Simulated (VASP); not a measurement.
Li, 1 atom in the cell. The structure is cubic, space group Fm-3m (No. 225). The conventional cell has a = 4.394 Å, b = 4.394 Å, c = 4.394 Å, α = 90.00°, β = 90.00°, γ = 90.00°. Li (site symmetry m-3m) has 12 Li at 3.11 Å within 4.1 Å.  This cell differs from its parent crystal: volume scaled by 1.05.

| Item | Value |
| --- | --- |
| Program | VASP 6.6.1 |
| Task | electric field gradients |
| Functional | PBE |
| Potentials or basis | VASP PAW PBE potentials, release 64 (Li_sv) |
| Cutoff | 520 eV |
| k mesh | 17 × 17 × 17 |
| Occupations | fermi-dirac, width 0.08 eV |
| Spin | no spin polarisation |
| Dipole correction | no |
| Further INCAR settings | ALGO = Normal; EDIFF = 1e-08; NBANDS = 8 |

Potentials or basis: VASP PAW PBE potentials, release 64 (Li_sv).

Command:

```sh
$ cat potpaw_PBE.64/Li_sv/POTCAR > POTCAR
$ mpirun -np 1 vasp_std > vasp.out
```

Hardware: 1 thread of Intel(R) Xeon(R) 6975P-C (Granite Rapids), on a shared host.

Question: How long does it take, and how much memory?

Answer: It took 7 s on 1 thread of Intel(R) Xeon(R) 6975P-C (Granite Rapids), with other jobs on the host, peak memory 0.13 GiB. Counts: scf iterations 13, k points 165.
